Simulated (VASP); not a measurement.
# Sc4BP3 (P-3m1) in VASP: relaxation of cell and atoms with PBE

Aim: the relaxation of cell and atoms of Sc4BP3 with PBE.

Everything below comes from runs of VASP 6.6.1. Logs are shortened: lines on timing, memory, paths and dates and some standing lists are left out, and cuts for length are marked.

## (1) The cell of the first run

The structure is trigonal, space group P-3m1 (No. 164). The conventional cell has a = 3.630 Å, b = 3.630 Å, c = 11.850 Å, α = 90.00°, β = 90.00°, γ = 120.00°. Within 3.4 Å of Sc (site symmetry 3m) lie 6 P at 2.57 Å and 1 Sc at 2.96 Å. Within 3.4 Å of Sc (site symmetry 3m) lie 3 B at 2.57 Å and 3 P at 2.57 Å and 1 Sc at 2.96 Å. Within 3.4 Å of B (site symmetry -3m) lie 6 Sc at 2.57 Å. Within 3.4 Å of P (site symmetry 3m) lie 6 Sc at 2.57 Å. Within 3.4 Å of P (site symmetry -3m) lie 6 Sc at 2.57 Å.

## (2) Relaxation of cell and atoms, PBE

Input file INCAR:

```
SYSTEM = Sc4BP3
  PREC = Accurate
  ENCUT = 600
  EDIFF = 1E-6
  ISMEAR = 0
  SIGMA = 0.2
  LREAL = .FALSE.
  LASPH = .TRUE.
  NELM = 80
  ALGO = Normal
  ISIF = 3
  LWAVE = .FALSE.
  LCHARG = .FALSE.
  GGA = PE
  IBRION = 2
  NSW = 36
  EDIFFG = -0.08
```

Input file KPOINTS:

```
Automatic mesh
0
G
  5 5 2
  0 0 0
```

Input file POSCAR:

```
Sc4BP3
1.0
    3.6300000000      0.0000000000      0.0000000000
   -1.8150000000      3.1436722200      0.0000000000
    0.0000000000      0.0000000000     11.8500000000
Sc B P
4 1 3
Direct
    0.3333333300      0.6666666700      0.3750000000
    0.3333333300      0.6666666700      0.1250000000
    0.6666666700      0.3333333300      0.8750000000
    0.6666666700      0.3333333300      0.6250000000
    0.0000000000      0.0000000000      0.0000000000
    0.6666666700      0.3333333300      0.2500000000
    0.3333333300      0.6666666700      0.7500000000
    0.0000000000      0.0000000000      0.5000000000
```

Potentials or basis: VASP PAW PBE potentials, release 64 (Sc_sv, B, P).

The run is started by

```sh
> cat potpaw_PBE.64/Sc_sv/POTCAR potpaw_PBE.64/B/POTCAR potpaw_PBE.64/P/POTCAR > POTCAR
> mpirun -np 1 vasp_std > vasp.out
```

OUTCAR:

```text
SYSTEM = Sc4BP3
   PREC = Accurate
   ENCUT = 600
   EDIFF = 1E-6
   ISMEAR = 0
   LREAL = .FALSE.
   LASPH = .TRUE.
   NELM = 80
   ISIF = 3
   GGA = PE
   IBRION = 2
   NSW = 36
   EDIFFG = -0.08

 ion  position               nearest neighbor table
   1  0.333  0.667  0.375-   8 2.57   6 2.57   6 2.57   8 2.57   8 2.57   6 2.57   2 2.96
   2  0.333  0.667  0.125-   5 2.57   6 2.57   6 2.57   5 2.57   5 2.57   6 2.57   1 2.96
   3  0.667  0.333  0.875-   7 2.57   5 2.57   7 2.57   5 2.57   5 2.57   7 2.57   4 2.96
   4  0.667  0.333  0.625-   7 2.57   8 2.57   7 2.57   8 2.57   8 2.57   7 2.57   3 2.96
   5  0.000  0.000  0.000-   2 2.57   3 2.57   3 2.57   2 2.57   3 2.57   2 2.57
   6  0.667  0.333  0.250-   1 2.57   2 2.57   1 2.57   2 2.57   1 2.57   2 2.57
   7  0.333  0.667  0.750-   3 2.57   4 2.57   3 2.57   4 2.57   3 2.57   4 2.57
   8  0.000  0.000  0.500-   1 2.57   4 2.57   4 2.57   1 2.57   4 2.57   1 2.57

  LATTYP: Found a hexagonal cell.
 ALAT       =     3.6300000000
 C/A-ratio  =     3.2644628099

  Lattice vectors:

 A1 = (   3.6300000000,   0.0000000000,   0.0000000000)
 A2 = (  -1.8150000000,   3.1436722200,   0.0000000000)
 A3 = (   0.0000000000,   0.0000000000,  11.8500000000)

Analysis of symmetry for initial positions (statically):
=====================================================================
 Subroutine PRICEL returns:
 Original cell was already a primitive cell.

 Routine SETGRP: Setting up the symmetry group for a
 hexagonal supercell.

 Subroutine GETGRP returns: Found 12 space group operations
 (whereof 12 operations were pure point group operations)
 out of a pool of 24 trial point group operations.

The static configuration has the point symmetry D_3d.

Analysis of symmetry for dynamics (positions and initial velocities):
=====================================================================
 Subroutine PRICEL returns:
 Original cell was already a primitive cell.

 Routine SETGRP: Setting up the symmetry group for a
 hexagonal supercell.

 Subroutine GETGRP returns: Found 12 space group operations
 (whereof 12 operations were pure point group operations)
 out of a pool of 24 trial point group operations.

The dynamic configuration has the point symmetry D_3d.

 Subroutine INISYM returns: Found 12 space group operations
 (whereof 12 operations are pure point group operations),
 and found     1 'primitive' translations

----------------------------------------------------------------------------------------

                                     Primitive cell

  volume of cell :     135.2266

  direct lattice vectors                    reciprocal lattice vectors
     3.630000000  0.000000000  0.000000000     0.275482094  0.159049661  0.000000000
    -1.815000000  3.143672220  0.000000000     0.000000000  0.318099321  0.000000000
     0.000000000  0.000000000 11.850000000     0.000000000  0.000000000  0.084388186

  length of vectors
     3.630000000  3.630000004 11.850000000     0.318099322  0.318099321  0.084388186

  position of ions in fractional coordinates (direct lattice)
     0.333333330  0.666666670  0.375000000
     0.333333330  0.666666670  0.125000000
     0.666666670  0.333333330  0.875000000
     0.666666670  0.333333330  0.625000000
     0.000000000  0.000000000  0.000000000
     0.666666670  0.333333330  0.250000000
     0.333333330  0.666666670  0.750000000
     0.000000000  0.000000000  0.500000000

  ion indices of the primitive-cell ions
   primitive index   ion index
                 1           1
                 2           2
                 3           3
                 4           4
                 5           5
                 6           6
                 7           7
                 8           8

----------------------------------------------------------------------------------------

 KPOINTS: Automatic mesh

Automatic generation of k-mesh.
 Grid dimensions read from file:
 generate k-points for:    5    5    2

 Generating k-lattice:

  Cartesian coordinates                     Fractional coordinates (reciprocal lattice)
     0.055096419  0.031809932  0.000000000     0.200000000 -0.000000000  0.000000000
     0.000000000  0.063619864  0.000000000     0.000000000  0.200000000  0.000000000
     0.000000000  0.000000000  0.042194093     0.000000000  0.000000000  0.500000000

  Length of vectors
     0.063619864  0.063619864  0.042194093

  Shift w.r.t. Gamma in fractional coordinates (k-lattice)
     0.000000000  0.000000000  0.000000000

 Subroutine IBZKPT returns following result:
 ===========================================

 Found     10 irreducible k-points:

 Following reciprocal coordinates:
            Coordinates               Weight
  0.000000  0.000000  0.000000      1.000000
  0.200000 -0.000000  0.000000      6.000000
  0.400000 -0.000000  0.000000      6.000000
  0.200000  0.200000  0.000000      6.000000
  0.400000  0.200000  0.000000      6.000000
  0.000000  0.000000  0.500000      1.000000
  0.200000 -0.000000  0.500000      6.000000
  0.400000 -0.000000  0.500000      6.000000
  0.200000  0.200000  0.500000      6.000000
  0.400000  0.200000  0.500000      6.000000
   k-points           NKPTS =     10   k-points in BZ     NKDIM =     10   number of bands    NBANDS=     37
   number of dos      NEDOS =    301   number of ions     NIONS =      8
   total plane-waves  NPLWV =  86400
   dimension x,y,z NGX =    30 NGY =   30 NGZ =   96
   dimension x,y,z NGXF=    60 NGYF=   60 NGZF=  192
   ions per type =               4   1   3
   NGX,Y,Z   is equivalent  to a cutoff of  13.74, 13.74, 13.47 a.u.
   NGXF,Y,Z  is equivalent  to a cutoff of  27.48, 27.48, 26.94 a.u.
 SYSTEM =  Sc4BP3
   PREC   = accura    normal or accurate (medium, high low for compatibility)
   ISTART =      0    job   : 0-new  1-cont  2-samecut
   ICHARG =      2    charge: 1-file 2-atom 10-const
   ISPIN  =      1    spin polarized calculation?
   LNONCOLLINEAR =      F non collinear calculations
   LSORBIT =      F    spin-orbit coupling
   LASPH  =      T    aspherical Exc in radial PAW
   ENCUT  =  600.0 eV  44.10 Ry    6.64 a.u.   7.25  7.25 23.67*2*pi/ulx,y,z
   NELM   =     80;   NELMIN=  2; NELMDL= -5     # of ELM steps
   EDIFF  = 0.1E-05   stopping-criterion for ELM
   LREAL  =      F    real-space projection
   EDIFFG = -.8E-01   stopping-criterion for IOM
   NSW    =     36    number of steps for IOM
   IBRION =      2    ionic relax: 0-MD 1-quasi-New 2-CG
   NFREE  =      1    steps in history (QN), initial steepest desc. (CG)
   ISIF   =      3    stress and relaxation
   ISYM   =      2    0-nonsym 1-usesym 2-fastsym
   POTIM  = 0.5000    time-step for ionic-motion
   TEBEG  =    0.0;   TEEND  =   0.0 temperature during run
   PSTRESS=    0.0 pullay stress
   NELECT =      62.0000    total number of electrons
   NUPDOWN=      -1.0000    fix difference up-down
   EMIN   =  10.00;   EMAX   =-10.00  energy-range for DOS
   EFERMI =   0.00;   METHOD = LEGACY
   ISMEAR =     0;   SIGMA  =   0.20  broadening in eV -4-tet -1-fermi 0-gaus
   EFERMI_NEDOS =   21; number of points for ismear=-14 and -15
   IALGO  =     38    algorithm
   IMIX   =      4    mixing-type and parameters
     AMIX     =   0.40;   BMIX     =  1.00
     AMIX_MAG =   1.60;   BMIX_MAG =  1.00
  volume/ion in A,a.u.               =      16.90       114.07
  Fermi-wavevector in a.u.,A,eV,Ry     =   1.262364  2.385522 21.681744  1.593563
  Thomas-Fermi vector in A             =   2.395776
   LORBIT       =      0    0 simple, 1 ext, 2 COOP (PROOUT), +10 PAW based schemes
   GGA     = PE    functional components
   LHFCALC =     F    Hartree Fock is set to
   AEXX    =    0.0000 exact exchange contribution
   IVDW    =     0    specifies the selected vdW correction
   LEPSILON=     F    determine dielectric tensor
   LRPA    =     F    only Hartree local field effects (RPA)
 conjugate gradient relaxation of ions
 non-spin polarized calculation
 Gauss-broadening in eV      SIGMA  =   0.20
  energy-cutoff  :      600.00
  volume of cell :      135.23
 maximum number of plane-waves:      4532
 NGX is ok and might be reduce to    30
   NGX = 15   NGY = 15   NGZ = 47

--------------------------------------- Ionic step        1  -------------------------------------------

 number of electron      61.9999992 magnetization

 Free energy of the ion-electron system (eV)
  ---------------------------------------------------
  ext. energy  EPLUGINS =         0.00000000
  ---------------------------------------------------
  free energy    TOTEN  =       -54.96974007 eV

  energy without entropy =      -54.87164103  energy(sigma->0) =      -54.92069055

------------------------ aborting loop because EDIFF is reached ----------------------------------------

  FORCE on cell =-STRESS in cart. coord.  units (eV):
  Direction    XX          YY          ZZ          XY          YZ          ZX
  --------------------------------------------------------------------------------------
  -------------------------------------------------------------------------------------
  Total        5.8561652      5.8561652     14.3572059      0.0000000      0.0000000      0.0000000
  in kB       69.3843732     69.3843734    170.1054692      0.0000000      0.0000000      0.0000000
  external PRESSURE =     102.9580720 kB  Pullay stress =       0.0000000 kB
[... 107 lines left out ...]
  FREE ENERGIE OF THE ION-ELECTRON SYSTEM (eV)
  ---------------------------------------------------
  free  energy   TOTEN  =       -55.6267148247 eV

  energy  without entropy=      -55.5266757329  energy(sigma->0) =      -55.57669528

[... ionic steps 4 to 8 ...]

--------------------------------------- Ionic step        9  -------------------------------------------

 number of electron      61.9999996 magnetization

------------------------ aborting loop because EDIFF is reached ----------------------------------------

  FORCE on cell =-STRESS in cart. coord.  units (eV):
  Direction    XX          YY          ZZ          XY          YZ          ZX
  --------------------------------------------------------------------------------------
  -------------------------------------------------------------------------------------
  Total        0.1872843      0.1872843     -0.1745700     -0.0000000     -0.0000000     -0.0000000
  in kB        2.0662917      2.0662917     -1.9260155     -0.0000000     -0.0000000     -0.0000000
  external PRESSURE =       0.7355226 kB  Pullay stress =       0.0000000 kB
[... 69 lines left out ...]
  energy  without entropy=      -55.6125565090  energy(sigma->0) =      -55.66482671

--------------------------------------- Ionic step       11  -------------------------------------------

 number of electron      61.9999995 magnetization

 Free energy of the ion-electron system (eV)
  ---------------------------------------------------
  ext. energy  EPLUGINS =         0.00000000
  ---------------------------------------------------
  free energy    TOTEN  =       -55.71983998 eV

  energy without entropy =      -55.61346889  energy(sigma->0) =      -55.66665443

 E-fermi :   4.7267     XC(G=0): -10.4700

 val. band max:        4.6787937919   @ k =   0.2000   0.2000   0.0000
 cond. band min:       4.7800154228   @ k =   0.2000  -0.0000   0.0000
 fundamental gap:      0.1012216309
 Fermi energy:         4.7267417562

 k-point     1 :       0.0000    0.0000    0.0000
  band No.  band energies     occupation
      1     -44.2168      2.00000
      2     -44.2117      2.00000
      3     -43.9279      2.00000
      4     -43.9175      2.00000
      5     -22.9035      2.00000
      6     -22.8373      2.00000
[... 424 lines left out ...]
  FREE ENERGIE OF THE ION-ELECTRON SYSTEM (eV)
  ---------------------------------------------------
  free  energy   TOTEN  =       -55.7198399814 eV

  energy  without entropy=      -55.6134688853  energy(sigma->0) =      -55.66665443

 reached required accuracy - stopping structural energy minimisation
```

Wall time 11 min (1 thread of Intel Xeon Platinum 8259CL at 2.50GHz (Skylake/Cascade Lake), shared host); peak memory 0.32 GiB.

What came out:

```
Free energy                            : -55.7198 eV
Relaxed volume                         : 18.15 Å³/atom
Relaxed cell                           : a = 3.639 Å, b = 3.639 Å, c = 12.667 Å, α = 90.00°, β = 90.00°, γ = 120.00°
Space group after relaxing (to 0.05 Å) : P-3m1 (No. 164)
Energy gained by relaxing              : 93.8 meV/atom
Ionic steps                            : 11
Pressure after relaxing                : 0.0 GPa
Largest force after relaxing           : 0.053 eV/Å
Band gap on the k mesh                 : zero (band 31 reaches 5.89 eV, above the bottom of band 32 at 4.56 eV)
```

Forces on the atoms (eV/Å):
```
Sc   0.000  0.000  0.045
Sc   0.000  0.000 -0.020
Sc   0.000  0.000  0.020
Sc   0.000  0.000 -0.045
B    0.000  0.000  0.000
P    0.000  0.000 -0.053
P    0.000  0.000  0.053
P    0.000  0.000  0.000
```

Stress tensor (GPa, compression positive):
```
 0.13  0.00  0.00
 0.00  0.13  0.00
 0.00  0.00 -0.11
```

The path:
```
step  energy change (eV)  largest force (eV/Å)  pressure (GPa)  volume (Å³)
   1              0.0000                2.0449           10.30       135.23
   2             -0.4557                0.4727           -6.49       157.50
   3             -0.6570                0.5239           -1.58       148.87
   4             -0.6571                0.5466           -1.39       148.59
   5             -0.7176                0.2839           -0.20       146.22
   6             -0.7278                0.3076            0.58       144.77
   7             -0.7398                0.1749           -0.15       145.68
   8             -0.7414                0.1302           -0.52       146.15
   9             -0.7471                0.1287            0.07       145.22
  10             -0.7474                0.1284            0.24       144.97
  11             -0.7501                0.0531            0.05       145.24
```

Final structure:
```yaml
crystal:
  lattice:
    - [3.63861, 0.00000, 0.00000]
    - [-1.81931, 3.15113, 0.00000]
    - [0.00000, 0.00000, 12.66719]
  atoms:
    - { symbol: Sc, position: [0.33333, 0.66667, 0.37530] }
    - { symbol: Sc, position: [0.33333, 0.66667, 0.11328] }
    - { symbol: Sc, position: [0.66667, 0.33333, 0.88672] }
    - { symbol: Sc, position: [0.66667, 0.33333, 0.62470] }
    - { symbol: B, position: [0.00000, 0.00000, 0.00000] }
    - { symbol: P, position: [0.66667, 0.33333, 0.24647] }
    - { symbol: P, position: [0.33333, 0.66667, 0.75353] }
    - { symbol: P, position: [0.00000, 0.00000, 0.50000] }
```

Caveat: the k points lie up to 0.40 Å⁻¹ apart in the final cell; the relaxation stopped at a loose force limit of 0.08 eV/Å, so its end isn't a converged minimum.
